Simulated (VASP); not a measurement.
HfB3N, 5 atoms in the cell. The structure is cubic, space group Pm-3m (No. 221). Conventional cell: a = 4.459 Å, b = 4.459 Å, c = 4.459 Å, α = 90.00°, β = 90.00°, γ = 90.00°. Within 2.9 Å of Hf (site symmetry m-3m) lie 6 B at 2.23 Å. B (site symmetry 4/mmm) has 2 Hf at 2.23 Å within 2.9 Å. Within 4.1 Å of N (site symmetry m-3m) lie 12 B at 3.15 Å and 8 Hf at 3.86 Å. The cell was generated, and may not be a known phase.

| Property | Result |
| --- | --- |
| Program | VASP 6.6.1 |
| Task | single point |
| Functional | PBE |
| Potentials or basis | VASP PAW PBE potentials, release 64 (Hf_pv, B, N) |
| Cutoff | 600 eV |
| k mesh | 4 × 4 × 4 |
| Occupations | gaussian, width 0.1 eV |
| Spin | no spin polarisation |
| Dipole correction | no |
| Further INCAR settings | ALGO = Normal; EDIFF = 1e-06; NBANDS = 20 |

Potentials or basis: VASP PAW PBE potentials, release 64 (Hf_pv, B, N).

Launch:

```sh
$ cat potpaw_PBE.64/Hf_pv/POTCAR potpaw_PBE.64/B/POTCAR potpaw_PBE.64/N/POTCAR > POTCAR
$ mpirun -np 1 vasp_std > vasp.out
```

Hardware: 1 thread of Intel Xeon 8481C (shared host).

Problem. How long does it take, and how much memory?

Solution. Wall time 34 s on 1 thread of Intel Xeon 8481C (shared host), peak memory 0.22 GiB. Counts: scf iterations 21, k points 10.
